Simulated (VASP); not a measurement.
# AlNi2 in VASP: further runs

AlNi2 is run at these levels: PBE; tasks: single point.

Everything below comes from runs of VASP 6.6.1. Logs are shortened: lines on timing, memory, paths and dates and some standing lists are left out, and cuts for length are marked.

## (1) The cell of the first run

Symmetry: R3m, No. 160, trigonal system. Conventional cell: a = 2.671 Å, b = 2.671 Å, c = 17.413 Å, α = 90.00°, β = 90.00°, γ = 120.00°. Al (site symmetry 3m) has 6 Ni at 2.44 to 2.45 Å and 6 Al at 2.67 Å within 3.2 Å. Ni (site symmetry 3m) has 3 Al at 2.44 Å and 9 Ni at 2.53 to 2.67 Å within 3.2 Å. Within 3.2 Å of Ni (site symmetry 3m) lie 3 Al at 2.45 Å and 9 Ni at 2.53 to 2.67 Å.

## (2) Single point, PBE

Input file INCAR:

```
ALGO = Normal ; EDIFF = 1E-6
ENCUT = 600 ; GGA = PE
GGA_COMPAT = F ; ISIF = 2
ISMEAR = 0 ; LASPH = T
LCHARG = F ; LREAL = F
LWAVE = F ; NBANDS = 18
NELM = 120 ; PREC = Accurate
SIGMA = 0.1
```

Input file KPOINTS:

```
k-points
0
Gamma
  6 6 6
```

Input file POSCAR:

```
AlNi2
1.0
    1.3354826661      0.7710412768      5.8044990711
   -1.3354826661      0.7710412768      5.8044990711
    0.0000000000     -1.5420825535      5.8044990711
Al Ni
1 2
Direct
    0.9999099757      0.9999099757      0.9999099757
    0.4421514365      0.4421514365      0.4421514365
    0.2240080450      0.2240080450      0.2240080450
```

Potentials or basis: VASP PAW PBE potentials, release 64 (Al, Ni).

Launch:

```bash
> cat potpaw_PBE.64/Al/POTCAR potpaw_PBE.64/Ni/POTCAR > POTCAR
> mpirun -np 1 vasp_std > vasp.out
```

OUTCAR:

```text
EDIFF = 1E-6
   ENCUT = 600
   GGA = PE
   ISIF = 2
   ISMEAR = 0
   LASPH = T
   LREAL = F
   NELM = 120
   PREC = Accurate

 ion  position               nearest neighbor table
   1  1.000  1.000  1.000-   2 2.44   2 2.44   2 2.44   3 2.45   3 2.45   3 2.45
   2  0.442  0.442  0.442-   1 2.44   1 2.44   1 2.44   3 2.53   3 2.53   3 2.53
   3  0.224  0.224  0.224-   1 2.45   1 2.45   1 2.45   2 2.53   2 2.53   2 2.53

  LATTYP: Found a trigonal (rhomboedric) cell.
 ALAT       =     6.0058494877
 COS(alpha) =     0.9011088065

  Lattice vectors:

 A1 = (   1.3354826661,   0.7710412768,   5.8044990711)
 A2 = (  -1.3354826661,   0.7710412768,   5.8044990711)
 A3 = (   0.0000000000,  -1.5420825535,   5.8044990711)

Analysis of symmetry for initial positions (statically):
=====================================================================
 Subroutine PRICEL returns:
 Original cell was already a primitive cell.

 Routine SETGRP: Setting up the symmetry group for a
 trigonal (rhombohedral) supercell.

 Subroutine GETGRP returns: Found  6 space group operations
 (whereof  6 operations were pure point group operations)
 out of a pool of 12 trial point group operations.

The static configuration has the point symmetry C_3v.

Analysis of symmetry for dynamics (positions and initial velocities):
=====================================================================
 Subroutine PRICEL returns:
 Original cell was already a primitive cell.

 Routine SETGRP: Setting up the symmetry group for a
 trigonal (rhombohedral) supercell.

 Subroutine GETGRP returns: Found  6 space group operations
 (whereof  6 operations were pure point group operations)
 out of a pool of 12 trial point group operations.

The dynamic configuration has the point symmetry C_3v.

 Subroutine INISYM returns: Found  6 space group operations
 (whereof  6 operations are pure point group operations),
 and found     1 'primitive' translations

----------------------------------------------------------------------------------------

                                     Primitive cell

  volume of cell :      35.8618

  direct lattice vectors                    reciprocal lattice vectors
     1.335482666  0.771041277  5.804499071     0.374396473  0.216157904  0.057426718
    -1.335482666  0.771041277  5.804499071    -0.374396473  0.216157904  0.057426718
     0.000000000 -1.542082554  5.804499071     0.000000000 -0.432315809  0.057426718

  length of vectors
     6.005849488  6.005849488  6.005849488     0.436113273  0.436113273  0.436113273

  position of ions in fractional coordinates (direct lattice)
     0.999909976  0.999909976  0.999909976
     0.442151436  0.442151436  0.442151436
     0.224008045  0.224008045  0.224008045

  ion indices of the primitive-cell ions
   primitive index   ion index
                 1           1
                 2           2
                 3           3

----------------------------------------------------------------------------------------

 KPOINTS: k-points

Automatic generation of k-mesh.
 Grid dimensions read from file:
 generate k-points for:    6    6    6

 Generating k-lattice:

  Cartesian coordinates                     Fractional coordinates (reciprocal lattice)
     0.062399412  0.036026317  0.009571120     0.166666667  0.000000000  0.000000000
    -0.062399412  0.036026317  0.009571120     0.000000000  0.166666667  0.000000000
     0.000000000 -0.072052635  0.009571120    -0.000000000 -0.000000000  0.166666667

  Length of vectors
     0.072685545  0.072685545  0.072685545

  Shift w.r.t. Gamma in fractional coordinates (k-lattice)
     0.000000000  0.000000000  0.000000000

 Subroutine IBZKPT returns following result:
 ===========================================

 Found     32 irreducible k-points:

 Following reciprocal coordinates:
            Coordinates               Weight
  0.000000  0.000000  0.000000      1.000000
  0.166667 -0.000000 -0.000000      6.000000
  0.333333 -0.000000  0.000000      6.000000
  0.500000 -0.000000  0.000000      3.000000
  0.166667  0.166667  0.000000      6.000000
  0.333333  0.166667  0.000000     12.000000
[... 16 lines left out ...]
  0.500000  0.500000  0.166667      6.000000
 -0.333333  0.500000  0.166667     12.000000
 [... further k-points ...]
   k-points           NKPTS =     32   k-points in BZ     NKDIM =     32   number of bands    NBANDS=     18
   number of dos      NEDOS =    301   number of ions     NIONS =      3
   total plane-waves  NPLWV = 110592
   dimension x,y,z NGX =    48 NGY =   48 NGZ =   48
   dimension x,y,z NGXF=    96 NGYF=   96 NGZF=   96
   ions per type =               1   2
   NGX,Y,Z   is equivalent  to a cutoff of  13.29, 13.29, 13.29 a.u.
   NGXF,Y,Z  is equivalent  to a cutoff of  26.57, 26.57, 26.57 a.u.
 SYSTEM =  unknown system
   PREC   = accura    normal or accurate (medium, high low for compatibility)
   ISTART =      0    job   : 0-new  1-cont  2-samecut
   ICHARG =      2    charge: 1-file 2-atom 10-const
   ISPIN  =      1    spin polarized calculation?
   LNONCOLLINEAR =      F non collinear calculations
   LSORBIT =      F    spin-orbit coupling
   LASPH  =      T    aspherical Exc in radial PAW
   ENCUT  =  600.0 eV  44.10 Ry    6.64 a.u.  12.00 12.00 12.00*2*pi/ulx,y,z
   NELM   =    120;   NELMIN=  2; NELMDL= -5     # of ELM steps
   EDIFF  = 0.1E-05   stopping-criterion for ELM
   LREAL  =      F    real-space projection
   EDIFFG = 0.1E-04   stopping-criterion for IOM
   NSW    =      0    number of steps for IOM
   IBRION =     -1    ionic relax: 0-MD 1-quasi-New 2-CG
   NFREE  =      0    steps in history (QN), initial steepest desc. (CG)
   ISIF   =      2    stress and relaxation
   ISYM   =      2    0-nonsym 1-usesym 2-fastsym
   POTIM  = 0.5000    time-step for ionic-motion
   TEBEG  =    0.0;   TEEND  =   0.0 temperature during run
   PSTRESS=    0.0 pullay stress
   NELECT =      23.0000    total number of electrons
   NUPDOWN=      -1.0000    fix difference up-down
   EMIN   =  10.00;   EMAX   =-10.00  energy-range for DOS
   EFERMI =   0.00;   METHOD = LEGACY
   ISMEAR =     0;   SIGMA  =   0.10  broadening in eV -4-tet -1-fermi 0-gaus
   EFERMI_NEDOS =   21; number of points for ismear=-14 and -15
   IALGO  =     38    algorithm
   IMIX   =      4    mixing-type and parameters
     AMIX     =   0.40;   BMIX     =  1.00
     AMIX_MAG =   1.60;   BMIX_MAG =  1.00
  volume/ion in A,a.u.               =      11.95        80.67
  Fermi-wavevector in a.u.,A,eV,Ry     =   1.411801  2.667917 27.118888  1.993182
  Thomas-Fermi vector in A             =   2.533615
   LORBIT       =      0    0 simple, 1 ext, 2 COOP (PROOUT), +10 PAW based schemes
   GGA     = PE    functional components
   LHFCALC =     F    Hartree Fock is set to
   AEXX    =    0.0000 exact exchange contribution
   IVDW    =     0    specifies the selected vdW correction
   LEPSILON=     F    determine dielectric tensor
   LRPA    =     F    only Hartree local field effects (RPA)
 non-spin polarized calculation
 Gauss-broadening in eV      SIGMA  =   0.10
  energy-cutoff  :      600.00
  volume of cell :       35.86
 maximum number of plane-waves:      1218
   NGX = 23   NGY = 23   NGZ = 23

 number of electron      22.9999995 magnetization

 Free energy of the ion-electron system (eV)
  ---------------------------------------------------
  ext. energy  EPLUGINS =         0.00000000
  ---------------------------------------------------
  free energy    TOTEN  =       -15.51296855 eV

  energy without entropy =      -15.50121009  energy(sigma->0) =      -15.50708932

 E-fermi :   9.2412     XC(G=0): -12.2567

 val. band max:        9.2030148362   @ k =  -0.3333   0.1667   0.1667
 cond. band min:       9.2559250138   @ k =   0.5000   0.3333  -0.0000
 fundamental gap:      0.0529101776
 Fermi energy:         9.2412409743

 k-point     1 :       0.0000    0.0000    0.0000
  band No.  band energies     occupation
      1      -1.5215      2.00000
      2       3.4157      2.00000
      3       3.9058      2.00000
      4       6.8470      2.00000
      5       7.5161      2.00000
      6       7.5161      2.00000
[... 10 lines left out ...]
     17      23.3943      0.00000
     18      24.9970      0.00000

 k-point     2 :       0.1667   -0.0000   -0.0000
  band No.  band energies     occupation
      1      -0.7545      2.00000
      2       3.9025      2.00000
      3       4.6953      2.00000
      4       6.7241      2.00000
      5       7.1819      2.00000
      6       7.2926      2.00000
[... 10 lines left out ...]
     17      21.1028      0.00000
     18      22.7892      0.00000

 k-point     3 :       0.3333   -0.0000    0.0000
  band No.  band energies     occupation
      1       1.4192      2.00000
      2       5.0902      2.00000
      3       5.8030      2.00000
      4       6.4867      2.00000
      5       6.8995      2.00000
      6       7.0515      2.00000
[... 10 lines left out ...]
     17      19.3405      0.00000
     18      20.1933      0.00000

 k-point     4 :       0.5000   -0.0000    0.0000
  band No.  band energies     occupation
      1       4.1032      2.00000
      2       4.5965      2.00000
      3       5.8132      2.00000
      4       6.5240      2.00000
      5       6.6405      2.00000
      6       6.8774      2.00000
[... 10 lines left out ...]
     17      18.7423      0.00000
     18      19.8471      0.00000

 k-point     5 :       0.1667    0.1667    0.0000
  band No.  band energies     occupation
      1      -0.7303      2.00000
      2       3.6074      2.00000
      3       4.9550      2.00000
      4       6.7172      2.00000
      5       7.2110      2.00000
      6       7.3118      2.00000
[... 10 lines left out ...]
     17      21.0130      0.00000
     18      22.5243      0.00000

 k-point     6 :       0.3333    0.1667    0.0000
  band No.  band energies     occupation
      1       0.7606      2.00000
      2       4.5673      2.00000
      3       5.8805      2.00000
      4       6.5513      2.00000
      5       6.8732      2.00000
      6       7.0951      2.00000
[... 10 lines left out ...]
     17      19.4261      0.00000
     18      20.5971      0.00000

 k-point     7 :       0.5000    0.1667    0.0000
  band No.  band energies     occupation
      1       3.3749      2.00000
      2       5.5665      2.00000
      3       6.1581      2.00000
      4       6.5191      2.00000
      5       6.6195      2.00000
      6       6.9905      2.00000
[... 10 lines left out ...]
     17      17.1619      0.00000
     18      17.8780      0.00000

 k-point     8 :      -0.3333    0.1667   -0.0000
  band No.  band energies     occupation
      1       3.3477      2.00000
      2       5.5516      2.00000
      3       6.0548      2.00000
      4       6.4408      2.00000
      5       6.7560      2.00000
      6       7.1142      2.00000
[... 10 lines left out ...]
     17      17.9040      0.00000
     18      18.4702      0.00000
[... 229 lines left out ...]
     17      22.3853      0.00000
     18      22.6394      0.00000

 k-point    20 :       0.5000    0.3333    0.1667
  band No.  band energies     occupation
      1       0.8878      2.00000
      2       3.9719      2.00000
      3       6.2245      2.00000
      4       6.5047      2.00000
      5       6.8534      2.00000
      6       7.1443      2.00000
[... 10 lines left out ...]
     17      19.6965      0.00000
     18      21.1490      0.00000

 k-point    21 :      -0.3333    0.3333    0.1667
  band No.  band energies     occupation
      1       3.4426      2.00000
      2       5.6436      2.00000
      3       6.1468      2.00000
      4       6.3574      2.00000
      5       6.5214      2.00000
      6       6.9777      2.00000
[... 10 lines left out ...]
     17      16.4104      0.00000
     18      18.2881      0.00000

 k-point    22 :      -0.1667    0.3333    0.1667
  band No.  band energies     occupation
      1       3.3856      2.00000
      2       5.5816      2.00000
      3       5.9494      2.00000
      4       6.3452      2.00000
      5       6.8501      2.00000
      6       6.9721      2.00000
[... 10 lines left out ...]
     17      18.4792      0.00000
     18      19.7281      0.00000

 k-point    23 :       0.5000    0.5000    0.1667
  band No.  band energies     occupation
      1       1.6062      2.00000
      2       4.4048      2.00000
      3       6.0930      2.00000
      4       6.2952      2.00000
      5       6.8934      2.00000
      6       7.2065      2.00000
[... 10 lines left out ...]
     17      18.9106      0.00000
     18      20.3993      0.00000

 k-point    24 :      -0.3333    0.5000    0.1667
  band No.  band energies     occupation
      1       3.4852      2.00000
      2       5.6783      2.00000
      3       6.0745      2.00000
      4       6.2616      2.00000
      5       6.3797      2.00000
      6       7.0708      2.00000
[... 10 lines left out ...]
     17      17.3681      0.00000
     18      18.7227      0.00000

 [... further k-points ...]
[... 5 lines left out ...]
  --------------------------------------------------------------------------------------
  -------------------------------------------------------------------------------------
  Total       -0.0189774     -0.0189774      0.1202688      0.0000000      0.0000000      0.0000000
  in kB       -0.8478430     -0.8478430      5.3731846      0.0000000      0.0000000      0.0000000
  external PRESSURE =       1.2258328 kB  Pullay stress =       0.0000000 kB

 VOLUME and BASIS-vectors are now :
 -----------------------------------------------------------------------------
  energy-cutoff  :      600.00
  volume of cell :       35.86
      direct lattice vectors                 reciprocal lattice vectors
     1.335482666  0.771041277  5.804499071     0.374396473  0.216157904  0.057426718
    -1.335482666  0.771041277  5.804499071    -0.374396473  0.216157904  0.057426718
     0.000000000 -1.542082554  5.804499071     0.000000000 -0.432315809  0.057426718

 POSITION                                       TOTAL-FORCE (eV/Angst)
 -----------------------------------------------------------------------------------
      0.00000      0.00000     17.41193         0.000000     -0.000000     -0.001062
      0.00000      0.00000      7.69940         0.000000      0.000000      0.030123
      0.00000      0.00000      3.90076         0.000000     -0.000000     -0.029060
 -----------------------------------------------------------------------------------
    total drift:                                0.000000      0.000000      0.000311

  FREE ENERGIE OF THE ION-ELECTRON SYSTEM (eV)
  ---------------------------------------------------
  free  energy   TOTEN  =       -15.5129685527 eV

  energy  without entropy=      -15.5012100853  energy(sigma->0) =      -15.50708932
```

Wall time 2.2 min (1 thread of AMD EPYC 7R13, shared host); peak memory 0.28 GiB.

What came out:

- Free energy: -15.5130 eV
- Pressure: 0.1 GPa
- Largest force: 0.030 eV/Å
- Band gap on the k mesh: zero (an odd number of electrons rules out a gap without spin polarisation)

Forces on the atoms (eV/Å):
```
Al   0.000  0.000 -0.001
Ni   0.000  0.000  0.030
Ni   0.000  0.000 -0.029
```

Caveat: the k points lie up to 0.46 Å⁻¹ apart, too coarse for converged energies and pressures of a metal. Spin polarisation is off, so any magnetic state and its effect on volume and gap are missing.

(Part 1 of 2 ends here.)
